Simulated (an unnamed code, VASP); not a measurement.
## Rh: VASP beside the unnamed code

```xyz
1
Lattice="0.0000 1.9000 1.9000 1.9000 0.0000 1.9000 1.9000 1.9000 0.0000" Properties=species:S:1:pos:R:3 pbc="T T T"
Rh    0.0000    0.0000    0.0000
```

Alike in both runs: functional r2SCAN; k mesh 18 × 18 × 18; occupations gaussian, width 0.1 eV; no spin polarisation.

The unnamed code relaxed the structure, and its values are those at the end. VASP's run is a single point on that final structure, the one shown.

```csv
,VASP,unnamed code
version,VASP 6.6.1,unnamed code
potentials or method,"VASP PAW PBE potentials, release 64 (Rh_sv_GW)","scalar-relativistic, plane waves, PAW"
plane-wave cutoff (eV),680,500
valence electrons in the cell,17,17
```

```tsv
	VASP	unnamed code	unnamed code less VASP
gap on the k mesh at the Fermi level (eV)	none	none	-
pressure (GPa)	0.0	0.0	-0.03
```

VASP's potentials were made for PBE, not for r2SCAN. A gap of «none» marks a metal or a gap that the smearing closes.

Run times:

- unnamed code: 9.5 s of wall time on 2 threads of an AMD EPYC 7R13 (Zen 3), started by `dft run input.yaml --threads 2 --pin off --max-ram 32768MiB --backend cpu --events-out ev --progress --plain --runs-dir out`.

Each run was timed once on a host shared with other jobs, which can slow it. The unnamed code's time covers its whole relaxation, of 5 steps. The unnamed code was a development build.
